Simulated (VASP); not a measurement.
Input of a VASP 6.6.1 run:

File INCAR:

```
SYSTEM = Ni
ALGO = Normal
EDIFF = 1E-6
ENCUT = 520
GGA = PE
ISIF = 2
ISMEAR = 0
LASPH = .TRUE.
LCHARG = .TRUE.
LELF = .TRUE.
LREAL = .FALSE.
LVHAR = .TRUE.
LWAVE = .FALSE.
NBANDS = 11
NELM = 100
PREC = Accurate
SIGMA = 0.15
```

File KPOINTS:

```
k-points
0
G
  24 24 24
  0 0 0
```

Contents of POSCAR:

```
Ni
1.0
    0.0000000000      1.8268605533      1.8268605533
    1.8268605533      0.0000000000      1.8268605533
    1.8268605533      1.8268605533      0.0000000000
Ni
1
Direct
    0.0000000000      0.0000000000      0.0000000000
```

Potentials or basis: VASP PAW PBE potentials, release 64 (Ni).

The run is started by

```sh
$ cat potpaw_PBE.64/Ni/POTCAR > POTCAR
$ mpirun -np 1 vasp_std > vasp.out
```

Q: Predict the pressure.

A: -17.5 GPa.

Q: Predict the band gap on the k mesh.

A: Zero (band 5 reaches 7.79 eV, above the bottom of band 6 at 6.99 eV).

Caveat: the run has no spin polarisation. Spin polarisation is off, so any magnetic state and its effect on volume and gap are missing.

Time and hardware: the PBE single point behind this took 34 s of wall time on one MPI rank of AMD EPYC 9R45 (Zen 5). The host was shared, so the time is rough.
